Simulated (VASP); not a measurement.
SmZn3I2:

```
Sm Zn I
1.0
     2.74504   -5.70011    0.00000
     2.74504    5.70011    0.00000
     0.00000    0.00000    5.89938
Sm Zn I
1 3 2
Direct
  0.50000 0.50000 0.00000
  0.74561 0.74561 0.50000
  0.25439 0.25439 0.50000
  0.00000 0.00000 0.00000
  0.00000 0.50000 0.50000
  0.50000 0.00000 0.50000
```

The cell was generated, and may not be a known phase.

```yaml
Program: VASP 6.6.1
Task: relaxation of cell and atoms
Functional: PBE
Potentials_or_basis: VASP PAW PBE potentials, release 64 (Sm_3, Zn, I), 4f in core
Cutoff: 500 eV
k_mesh: 3 × 3 × 3
Occupations: gaussian, width 0.2 eV
Spin: no spin polarisation
```

At the start: pressure 6.9 GPa; volume 30.77 Å³/atom.

Problem. How do energy, volume and symmetry change on relaxing?

Solution. Over 25 steps the energy falls by 730.8 meV/atom and the volume is 29.19 Å³/atom (-5.1 %); space group Cmmm (No. 65, to 0.1 Å) before and after.

Step by step:
```csv
step,energy change (eV),largest force (eV/Å),pressure (GPa),volume (Å³)
1,0.0000,0.1657,6.88,184.62
2,-2.4964,0.0957,-2.39,218.82
3,-2.4946,0.0911,-2.30,218.05
4,-3.1181,0.2599,-1.92,206.57
5,-3.3701,0.6830,-1.01,197.70
6,-3.3918,0.9256,-0.35,193.49
7,-3.3932,0.8657,-0.51,194.49
8,-3.4847,0.8302,-0.11,190.02
9,-3.6456,0.5887,1.61,177.01
10,-3.7081,0.4265,1.12,178.02
11,-3.7899,0.0702,0.12,180.95
12,-3.7924,0.1637,0.00,181.47
13,-3.8185,0.1048,-0.06,181.64
14,-3.9389,0.0428,-0.26,181.99
15,-4.2280,0.3464,-0.74,181.93
16,-4.0395,0.2610,-0.88,178.96
17,-4.2978,0.4022,-0.91,181.39
18,-4.3170,0.3892,-0.79,179.92
19,-4.3208,0.3775,-0.73,179.06
20,-4.3393,0.3576,-0.49,177.61
21,-4.3685,0.2765,0.31,173.30
22,-4.3692,0.2562,0.48,172.43
23,-4.3768,0.1985,0.30,173.32
24,-4.3834,0.0650,-0.07,175.25
25,-4.3851,0.0167,-0.02,175.13
```

Final structure:
```
CELL_PARAMETERS angstrom
3.79589 -5.65933 0.00000
3.79589 5.65933 0.00000
0.00000 0.00000 4.07627
ATOMIC_POSITIONS crystal
Sm 0.50000 0.50000 0.00000
Zn 0.81701 0.81701 0.50000
Zn 0.18299 0.18299 0.50000
Zn 0.00000 0.00000 0.00000
I 0.00000 0.50000 0.50000
I 0.50000 0.00000 0.50000
```

Caveat: the k points lie up to 0.51 Å⁻¹ apart in the final cell, too coarse for converged energies and pressures of a metal; a cell axis changed by over 15 % at a fixed basis, so the end point is rough; the run has no spin polarisation.

Time and hardware: the PBE cell relaxation behind this (6 atoms in its input) took 14 min (wall time) on one MPI rank of Intel Xeon 6975P-C (Granite Rapids). Launch command: `mpirun -np 1 vasp_std > vasp.out`. The host was shared with other jobs.
